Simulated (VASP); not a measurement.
Write the native input for VASP 6.6.1 that does the following.

```
Task                   : single point
Functional             : PBE
Potentials or basis    : VASP PAW PBE potentials, release 64 (Zr_sv, Se, Te)
Cutoff                 : 520 eV
k mesh                 : 6 × 6 × 1
Occupations            : fermi-dirac, width 0.02 eV
Spin                   : no spin polarisation
Dipole correction      : yes
Further INCAR settings : ALGO = Normal; EDIFF = 1e-06; NBANDS = 19
```

The structure of ZrTeSe lies in POSCAR:

```
ZrTeSe
1.0
    3.9220391721      0.0000000000      0.0000000000
   -1.9610195861      3.3965855577      0.0000000000
    0.0000000000      0.0000000000     31.0863133048
Zr Se Te
1 1 1
Direct
    0.0000000000      0.0000000000      0.2937718991
    0.3333333333      0.6666666667      0.3404669892
    0.6666666667      0.3333333333      0.2343105513
```

The input as run:

INCAR

```
ALGO     = Normal         # electronic algorithm
DIPOL    = 0.5 0.5 0.290
EDIFF    = 1E-6           # SCF threshold, eV
ENCUT    = 520            # plane-wave cutoff, eV
GGA      = PE             # functional
IDIPOL   = 3            
ISIF     = 2              # what is computed and relaxed
ISMEAR   = -1             # smearing method
LASPH    = T              # aspherical terms in the spheres
LCHARG   = T              # write CHGCAR
LDIPOL   = T            
LELF     = T              # ELF
LREAL    = F              # projectors in reciprocal space
LVACPOTAV= T            
LVHAR    = T            
LWAVE    = F              # write WAVECAR
NBANDS   = 19             # bands
NELM     = 100            # most SCF steps
PREC     = Accurate       # precision mode
SIGMA    = 0.02           # smearing width, eV
```

KPOINTS

```
k-points
0
Gamma
  6 6 1
```

Potentials or basis: VASP PAW PBE potentials, release 64 (Zr_sv, Se, Te).

Run with:

```bash
$ cat potpaw_PBE.64/Zr_sv/POTCAR potpaw_PBE.64/Se/POTCAR potpaw_PBE.64/Te/POTCAR > POTCAR
$ mpirun -np 1 vasp_std > vasp.out
```

Results of the run:

The largest force is 0.262 eV/Å. The band gap on the k mesh is zero (bands 12 and 13 overlap by 0.01 eV).

Caveat: spin-orbit coupling is left out, which moves the levels of the heavy elements.

Wall time 2.9 min on 1 thread of Intel Xeon 8259CL (shared host), peak memory 0.54 GiB.
